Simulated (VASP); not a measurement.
The system is NiO.

```
CELL_PARAMETERS angstrom
0.00000 2.06217 2.06217
2.06217 0.00000 2.06217
2.06217 2.06217 0.00000
ATOMIC_POSITIONS crystal
Ni 0.00000 0.00000 0.00000
O 0.75000 0.75000 0.75000
```

Program: VASP 6.6.1. Alike in all runs: task single point; potentials or basis VASP PAW PBE potentials, release 64 (Ni, O); spin collinear, ferromagnetic start; cell as given; k mesh 6 × 6 × 6; cutoff (eV) 520; smearing fermi-dirac 0.05 eV.

Q: Order these runs on this cell by their pressure, lowest first.
A. level PBEsol-based screened hybrid with 25 % exact exchange; share of exact exchange 0.25; screening parameter 0.207 1/Å
B. level PBE-based screened hybrid with 25 % exact exchange; share of exact exchange 0.25; screening parameter 0.3 1/Å
C. level r2SCAN0; share of exact exchange 0.25
D. level r2SCAN50; share of exact exchange 0.5
E. level HF; share of exact exchange 1

A: A (56.4 GPa), D (58.3 GPa), C (61.9 GPa), B (64.7 GPa), E (79.4 GPa).

Caveats: all runs use coarse meshes; the PAW data sets were made with another functional, which shifts forces and pressure a little; a cell with one magnetic atom can't hold antiferromagnetic order, which such compounds often take.

Time and hardware: 5 timed runs behind this (inputs of 2 atoms) needed 26 to 40 min of wall time each (median 36 min), on 2 MPI ranks of AMD EPYC 9R45 (Zen 5) or Intel Xeon Platinum 8259CL (Skylake/Cascade Lake). Among them: HF single point, 26 min; r2SCAN50 single point, 33 min; r2SCAN0 single point, 38 min. This isn't a like-for-like benchmark. The hosts were shared, so the times are rough.
